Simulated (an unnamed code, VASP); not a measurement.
Two plane-wave programs on P

```
P
1.0
     1.72573    0.99635    3.12968
    -1.72573    0.99635    3.12968
     0.00000   -1.99270    3.12968
P
2
Direct
  0.77292 0.77292 0.77292
  0.22708 0.22708 0.22708
```

Alike in both runs: task single point; functional PBE-based screened hybrid with a share of 0.1 of exact exchange and HFSCREEN = 0.2; k mesh 5 × 5 × 5; occupations fermi-dirac, width 0.05 eV; no spin polarisation.

|  | VASP | unnamed code |
| --- | --- | --- |
| version | VASP 6.6.1 | unnamed code |
| potentials or method | VASP PAW PBE potentials, release 64 (P) | unnamed-code PAW |
| plane-wave cutoff (eV) | 520 | 420 |
| valence electrons in the cell | 10 | 10 |

```csv
,VASP,unnamed code,unnamed code less VASP
gap on the k mesh at the Fermi level (eV),none,none,-
pressure (GPa),0.5,1.0,+0.47
"traceless stress, the component that is largest in VASP (GPa)",-0.60,-0.75,-0.149
rms of the force components (eV/Å),0.044,0.010,-0.0337
```

VASP's potentials were made for PBE, not for PBE-based screened hybrid. Atom by atom the forces differ by 0.034 eV/Å (rms over components). A gap of «none» marks a metal or a gap that the smearing closes.

The k mesh is coarse, so the values compare programs but aren't converged.

Cost of the runs:

- unnamed code: 29 s of wall time on 1 NVIDIA H100 GPU, with 2 threads of an AMD EPYC 7R13 (Zen 3).

Each time is that of a single run on a shared host, so it is rough. A run may also have computed things that aren't shown. The unnamed code was a development build. These times show the scale of the cost.
